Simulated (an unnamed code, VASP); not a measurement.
Given: the input of a run of the unnamed code on La3Hf.

Contents of input.yaml:

```yaml
crystal:
  lattice:
    - [5.144081278, 0.0, 0.0]
    - [0.0, 5.144081278, 0.0]
    - [0.0, 0.0, 5.144081278]
  atoms:
    - { symbol: Hf, position: [0.0, 0.0, 0.0] }
    - { symbol: La, position: [0.5, 0.5, 0.0] }
    - { symbol: La, position: [0.5, 0.0, 0.5] }
    - { symbol: La, position: [0.0, 0.5, 0.5] }
hamiltonian:
  xc: pbe
  pseudopotentials: { kind: paw }
kpoints:
  mp_grid: { grid: [5, 5, 5] }
scf:
  occupations: { method: fermi_dirac, width: 0.05 }
output:
  forces: true
  stress: true
  eigenvalues: true
```

Potentials or basis: unnamed-code PAW.

The run is started by

```bash
$ dft run input.yaml --threads 2 --pin off --max-ram 5120MiB --backend cpu --events-out ev --progress --plain --runs-dir out
```

Question: Set up the same calculation for VASP 6.6.1. Potentials there: VASP PAW PBE potentials, release 64 (Hf_pv, La).

Answer: As run (the cutoff follows the program's own potentials):

The input INCAR:

```
PREC     = Accurate       # precision mode
ENCUT    = 520            # plane-wave cutoff, eV
EDIFF    = 1E-7           # SCF threshold, eV
ISMEAR   = -1             # smearing method
SIGMA    = 0.05           # smearing width, eV
LREAL    = False          # projectors in reciprocal space
LASPH    = True           # aspherical terms in the spheres
NELM     = 100            # most SCF steps
ALGO     = Fast           # electronic algorithm
ISIF     = 2              # what is computed and relaxed
LWAVE    = False          # write WAVECAR
LCHARG   = False          # write CHGCAR
GGA      = PE             # functional
NBANDS   = 30             # bands
```

KPOINTS

```
Automatic mesh
0
Gamma
  5 5 5
```

POSCAR

```
La3Hf
1.0
    5.1440812780      0.0000000000      0.0000000000
    0.0000000000      5.1440812780      0.0000000000
    0.0000000000      0.0000000000      5.1440812780
Hf La
1 3
Direct
    0.0000000000      0.0000000000      0.0000000000
    0.5000000000      0.5000000000      0.0000000000
    0.5000000000      0.0000000000      0.5000000000
    0.0000000000      0.5000000000      0.5000000000
```

Potentials or basis: VASP PAW PBE potentials, release 64 (Hf_pv, La).

Run with:

```bash
$ cat potpaw_PBE.64/Hf_pv/POTCAR potpaw_PBE.64/La/POTCAR > POTCAR
$ mpirun -np 1 vasp_std > vasp.out
```

Both were run:

|  | VASP | unnamed code | unnamed code less VASP |
| --- | --- | --- | --- |
| gap on the k mesh at the Fermi level (eV) | none | none | - |
| pressure (GPa) | -2.1 | -2.0 | +0.01 |

A gap of «none» marks a metal or a gap that the smearing closes. With one functional, cell and mesh, what is left measures potentials, basis and numerics. VASP's potentials hold 43 valence electrons a cell and the unnamed code's 59, so a difference there can come from the potentials and not from the codes.

Neither program's run includes spin-orbit coupling.

How long it took:

- unnamed code: 2.2 s of wall time on 2 threads of an Arm Neoverse V1, started by `dft run input.yaml --threads 2 --pin off --max-ram 5120MiB --backend cpu --events-out ev --progress --plain --runs-dir out`.

Each run was timed once on a shared host, so it is rough. A run may also have computed things that aren't shown. The unnamed code was a development build.
